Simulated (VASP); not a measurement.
# NbCd3 (Pm-3m) in VASP: relaxation of cell and atoms with PBE

Aim: the relaxation of cell and atoms of NbCd3 with PBE.

Everything below comes from runs of VASP 6.6.1. Logs are shortened: lines on timing, memory, paths and dates and some standing lists are left out, and cuts for length are marked.

## 1. The cell of the first run

The structure is cubic, space group Pm-3m (No. 221). The conventional cell has a = 4.215 Å, b = 4.215 Å, c = 4.215 Å, α = 90.00°, β = 90.00°, γ = 90.00°. Nb (site symmetry m-3m) has 12 Cd at 2.98 Å within 3.9 Å. Cd (site symmetry 4/mmm) has 4 Nb at 2.98 Å and 8 Cd at 2.98 Å within 3.9 Å.

## 2. Relaxation of cell and atoms, PBE

Input file INCAR:

```
PREC = Accurate
ENCUT = 500
EDIFF = 1E-7
ISMEAR = -1
SIGMA = 0.05
LREAL = False
LASPH = True
NELM = 120
ALGO = Normal
ISIF = 3
LWAVE = False
LCHARG = False
GGA = PE
IBRION = 2
NSW = 80
EDIFFG = -0.03
GGA_COMPAT = False
NELMIN = 4
```

Input file KPOINTS:

```
Automatic mesh
0
Gamma
  4 4 4
```

Input file POSCAR:

```
NbCd3
1.0
    4.2150000000      0.0000000000      0.0000000000
    0.0000000000      4.2150000000      0.0000000000
    0.0000000000      0.0000000000      4.2150000000
Nb Cd
1 3
Direct
    0.0000000000      0.0000000000      0.0000000000
    0.0000000000      0.5000000000      0.5000000000
    0.5000000000      0.0000000000      0.5000000000
    0.5000000000      0.5000000000      0.0000000000
```

Potentials or basis: VASP PAW PBE potentials, release 64 (Nb_sv, Cd).

Launch:

```sh
$ cat potpaw_PBE.64/Nb_sv/POTCAR potpaw_PBE.64/Cd/POTCAR > POTCAR
$ mpirun -np 1 vasp_std > vasp.out
```

OUTCAR:

```text
PREC = Accurate
   ENCUT = 500
   EDIFF = 1E-7
   ISMEAR = -1
   LREAL = False
   LASPH = True
   NELM = 120
   ISIF = 3
   GGA = PE
   IBRION = 2
   NSW = 80
   EDIFFG = -0.03
   NELMIN = 4

 ion  position               nearest neighbor table
   1  0.000  0.000  0.000-   2 2.98   3 2.98   4 2.98   2 2.98   3 2.98   2 2.98   4 2.98   2 2.98
                             3 2.98   4 2.98   3 2.98   4 2.98
   2  0.000  0.500  0.500-   1 2.98   3 2.98   4 2.98   1 2.98   4 2.98   1 2.98   3 2.98   1 2.98
                             3 2.98   4 2.98   4 2.98   3 2.98
   3  0.500  0.000  0.500-   1 2.98   2 2.98   4 2.98   1 2.98   4 2.98   2 2.98   4 2.98   4 2.98
                             1 2.98   2 2.98   1 2.98   2 2.98
   4  0.500  0.500  0.000-   1 2.98   2 2.98   3 2.98   2 2.98   3 2.98   1 2.98   3 2.98   3 2.98
                             1 2.98   2 2.98   2 2.98   1 2.98

  LATTYP: Found a simple cubic cell.
 ALAT       =     4.2150000000

  Lattice vectors:

 A1 = (   4.2150000000,   0.0000000000,   0.0000000000)
 A2 = (   0.0000000000,   4.2150000000,   0.0000000000)
 A3 = (   0.0000000000,   0.0000000000,   4.2150000000)

Analysis of symmetry for initial positions (statically):
=====================================================================
 Subroutine PRICEL returns:
 Original cell was already a primitive cell.

 Routine SETGRP: Setting up the symmetry group for a
 simple cubic supercell.

 Subroutine GETGRP returns: Found 48 space group operations
 (whereof 48 operations were pure point group operations)
 out of a pool of 48 trial point group operations.

The static configuration has the point symmetry O_h .

Analysis of symmetry for dynamics (positions and initial velocities):
=====================================================================
 Subroutine PRICEL returns:
 Original cell was already a primitive cell.

 Routine SETGRP: Setting up the symmetry group for a
 simple cubic supercell.

 Subroutine GETGRP returns: Found 48 space group operations
 (whereof 48 operations were pure point group operations)
 out of a pool of 48 trial point group operations.

The dynamic configuration has the point symmetry O_h .

 Subroutine INISYM returns: Found 48 space group operations
 (whereof 48 operations are pure point group operations),
 and found     1 'primitive' translations

----------------------------------------------------------------------------------------

                                     Primitive cell

  volume of cell :      74.8846

  direct lattice vectors                    reciprocal lattice vectors
     4.215000000  0.000000000  0.000000000     0.237247924  0.000000000  0.000000000
     0.000000000  4.215000000  0.000000000     0.000000000  0.237247924  0.000000000
     0.000000000  0.000000000  4.215000000     0.000000000  0.000000000  0.237247924

  length of vectors
     4.215000000  4.215000000  4.215000000     0.237247924  0.237247924  0.237247924

  position of ions in fractional coordinates (direct lattice)
     0.000000000  0.000000000  0.000000000
     0.000000000  0.500000000  0.500000000
     0.500000000  0.000000000  0.500000000
     0.500000000  0.500000000  0.000000000

  ion indices of the primitive-cell ions
   primitive index   ion index
                 1           1
                 2           2
                 3           3
                 4           4

----------------------------------------------------------------------------------------

 KPOINTS: Automatic mesh

Automatic generation of k-mesh.
 Grid dimensions read from file:
 generate k-points for:    4    4    4

 Generating k-lattice:

  Cartesian coordinates                     Fractional coordinates (reciprocal lattice)
     0.059311981  0.000000000  0.000000000     0.250000000  0.000000000  0.000000000
     0.000000000  0.059311981  0.000000000     0.000000000  0.250000000  0.000000000
     0.000000000  0.000000000  0.059311981     0.000000000  0.000000000  0.250000000

  Length of vectors
     0.059311981  0.059311981  0.059311981

  Shift w.r.t. Gamma in fractional coordinates (k-lattice)
     0.000000000  0.000000000  0.000000000

 Subroutine IBZKPT returns following result:
 ===========================================

 Found     10 irreducible k-points:

 Following reciprocal coordinates:
            Coordinates               Weight
  0.000000  0.000000  0.000000      1.000000
  0.250000  0.000000  0.000000      6.000000
  0.500000  0.000000  0.000000      3.000000
  0.250000  0.250000  0.000000     12.000000
  0.500000  0.250000  0.000000     12.000000
  0.500000  0.500000  0.000000      3.000000
  0.250000  0.250000  0.250000      8.000000
  0.500000  0.250000  0.250000     12.000000
  0.500000  0.500000  0.250000      6.000000
  0.500000  0.500000  0.500000      1.000000
   k-points           NKPTS =     10   k-points in BZ     NKDIM =     10   number of bands    NBANDS=     29
   number of dos      NEDOS =    301   number of ions     NIONS =      4
   total plane-waves  NPLWV =  32768
   dimension x,y,z NGX =    32 NGY =   32 NGZ =   32
   dimension x,y,z NGXF=    64 NGYF=   64 NGZF=   64
   ions per type =               1   3
   NGX,Y,Z   is equivalent  to a cutoff of  12.62, 12.62, 12.62 a.u.
   NGXF,Y,Z  is equivalent  to a cutoff of  25.24, 25.24, 25.24 a.u.
 SYSTEM =  unknown system
   PREC   = accura    normal or accurate (medium, high low for compatibility)
   ISTART =      0    job   : 0-new  1-cont  2-samecut
   ICHARG =      2    charge: 1-file 2-atom 10-const
   ISPIN  =      1    spin polarized calculation?
   LNONCOLLINEAR =      F non collinear calculations
   LSORBIT =      F    spin-orbit coupling
   LASPH  =      T    aspherical Exc in radial PAW
   ENCUT  =  500.0 eV  36.75 Ry    6.06 a.u.   7.68  7.68  7.68*2*pi/ulx,y,z
   NELM   =    120;   NELMIN=  4; NELMDL= -5     # of ELM steps
   EDIFF  = 0.1E-06   stopping-criterion for ELM
   LREAL  =      F    real-space projection
   EDIFFG = -.3E-01   stopping-criterion for IOM
   NSW    =     80    number of steps for IOM
   IBRION =      2    ionic relax: 0-MD 1-quasi-New 2-CG
   NFREE  =      1    steps in history (QN), initial steepest desc. (CG)
   ISIF   =      3    stress and relaxation
   ISYM   =      2    0-nonsym 1-usesym 2-fastsym
   POTIM  = 0.5000    time-step for ionic-motion
   TEBEG  =    0.0;   TEEND  =   0.0 temperature during run
   PSTRESS=    0.0 pullay stress
   NELECT =      49.0000    total number of electrons
   NUPDOWN=      -1.0000    fix difference up-down
   EMIN   =  10.00;   EMAX   =-10.00  energy-range for DOS
   EFERMI =   0.00;   METHOD = LEGACY
   ISMEAR =    -1;   SIGMA  =   0.05  broadening in eV -4-tet -1-fermi 0-gaus
   EFERMI_NEDOS =   21; number of points for ismear=-14 and -15
   IALGO  =     38    algorithm
   IMIX   =      4    mixing-type and parameters
     AMIX     =   0.40;   BMIX     =  1.00
     AMIX_MAG =   1.60;   BMIX_MAG =  1.00
  volume/ion in A,a.u.               =      18.72       126.34
  Fermi-wavevector in a.u.,A,eV,Ry     =   1.421268  2.685807 27.483802  2.020002
  Thomas-Fermi vector in A             =   2.542096
   LORBIT       =      0    0 simple, 1 ext, 2 COOP (PROOUT), +10 PAW based schemes
   GGA     = PE    functional components
   LHFCALC =     F    Hartree Fock is set to
   AEXX    =    0.0000 exact exchange contribution
   IVDW    =     0    specifies the selected vdW correction
   LEPSILON=     F    determine dielectric tensor
   LRPA    =     F    only Hartree local field effects (RPA)
 conjugate gradient relaxation of ions
 non-spin polarized calculation
  energy-cutoff  :      500.00
  volume of cell :       74.88
 maximum number of plane-waves:      1935
 NGX is ok and might be reduce to    32

--------------------------------------- Ionic step        1  -------------------------------------------

 number of electron      49.0000040 magnetization

 Free energy of the ion-electron system (eV)
  ---------------------------------------------------
  ext. energy  EPLUGINS =         0.00000000
  ---------------------------------------------------
  free energy    TOTEN  =       -11.75839923 eV

  energy without entropy =      -11.74623409  energy(sigma->0) =      -11.75231666

 E-fermi :   5.4655     XC(G=0): -11.9534

 val. band max:        4.9548843265   @ k =   0.5000   0.5000   0.0000
 cond. band min:       5.4844895460   @ k =   0.0000   0.0000   0.0000
 fundamental gap:      0.5296052195
 Fermi energy:         5.4654933315

 k-point     1 :       0.0000    0.0000    0.0000
  band No.  band energies     occupation
      1     -49.5907      2.00000
      2     -25.6589      2.00000
      3     -25.6589      2.00000
      4     -25.6589      2.00000
      5      -4.4873      2.00000
      6      -4.2420      2.00000
[... 369 lines left out ...]
 POSITION                                       TOTAL-FORCE (eV/Angst)
 -----------------------------------------------------------------------------------
      0.00000      0.00000      0.00000        -0.000000      0.000000      0.000000
     -0.00000      2.19875      2.19875         0.000000     -0.000000      0.000000
      2.19875     -0.00000      2.19875        -0.000000     -0.000000      0.000000
      2.19875      2.19875     -0.00000        -0.000000      0.000000      0.000000
 -----------------------------------------------------------------------------------
    total drift:                                0.000000     -0.000000     -0.000000

  FREE ENERGIE OF THE ION-ELECTRON SYSTEM (eV)
  ---------------------------------------------------
  free  energy   TOTEN  =       -11.7976710198 eV

  energy  without entropy=      -11.7839380383  energy(sigma->0) =      -11.79080453

--------------------------------------- Ionic step        3  -------------------------------------------

 number of electron      48.9999972 magnetization

 Free energy of the ion-electron system (eV)
  ---------------------------------------------------
  ext. energy  EPLUGINS =         0.00000000
  ---------------------------------------------------
  free energy    TOTEN  =       -11.87660298 eV

  energy without entropy =      -11.86313993  energy(sigma->0) =      -11.86987146

 E-fermi :   4.8563     XC(G=0): -11.5819

 val. band max:        4.3919338830   @ k =   0.5000   0.5000   0.0000
 cond. band min:       4.9213840017   @ k =   0.0000   0.0000   0.0000
 fundamental gap:      0.5294501186
 Fermi energy:         4.8562835965

 k-point     1 :       0.0000    0.0000    0.0000
  band No.  band energies     occupation
      1     -50.3096      2.00000
      2     -26.3562      2.00000
      3     -26.3562      2.00000
      4     -26.3562      2.00000
      5      -4.7795      2.00000
      6      -4.5791      2.00000
[... 331 lines left out ...]
 POSITION                                       TOTAL-FORCE (eV/Angst)
 -----------------------------------------------------------------------------------
      0.00000      0.00000      0.00000        -0.000000     -0.000000      0.000000
     -0.00000      2.15619      2.15619         0.000000     -0.000000      0.000000
      2.15619     -0.00000      2.15619        -0.000000      0.000000      0.000000
      2.15619      2.15619     -0.00000        -0.000000     -0.000000      0.000000
 -----------------------------------------------------------------------------------
    total drift:                                0.000000     -0.000000     -0.000000

  FREE ENERGIE OF THE ION-ELECTRON SYSTEM (eV)
  ---------------------------------------------------
  free  energy   TOTEN  =       -11.8766029819 eV

  energy  without entropy=      -11.8631399347  energy(sigma->0) =      -11.86987146

 reached required accuracy - stopping structural energy minimisation
```

Run time: 52 s. Hardware: 1 thread of Intel Xeon 8481C, shared host; peak memory 0.19 GiB.

What came out:

```
Free energy                           : -11.8766 eV
Relaxed volume                        : 20.05 Å³/atom
Relaxed cell                          : a = 4.312 Å, b = 4.312 Å, c = 4.312 Å, α = 90.00°, β = 90.00°, γ = 90.00°
Space group after relaxing (to 0.1 Å) : Pm-3m (No. 221)
Energy gained by relaxing             : 29.6 meV/atom
Ionic steps                           : 3
Pressure after relaxing               : 0.0 GPa
Band gap on the k mesh                : zero (an odd number of electrons rules out a gap without spin polarisation)
```

Step by step:
| step | energy change (eV) | largest force (eV/Å) | pressure (GPa) | volume (Å³) |
| --- | --- | --- | --- | --- |
| 1 | 0.0000 | 0.0000 | 7.68 | 74.88 |
| 2 | -0.0393 | 0.0000 | -4.90 | 85.04 |
| 3 | -0.1182 | 0.0000 | -0.03 | 80.20 |

Final structure:
```yaml
crystal:
  lattice:
    - [4.31238, 0.00000, 0.00000]
    - [0.00000, 4.31238, 0.00000]
    - [0.00000, 0.00000, 4.31238]
  atoms:
    - { symbol: Nb, position: [0.00000, 0.00000, 0.00000] }
    - { symbol: Cd, position: [0.00000, 0.50000, 0.50000] }
    - { symbol: Cd, position: [0.50000, 0.00000, 0.50000] }
    - { symbol: Cd, position: [0.50000, 0.50000, 0.00000] }
```

Caveat: the k points lie up to 0.36 Å⁻¹ apart in the final cell, too coarse for converged energies and pressures of a metal. Zero-point motion and thermal expansion aren't in these numbers.

The gap in the log of VASP goes by the Fermi energy; the results here count the filled bands.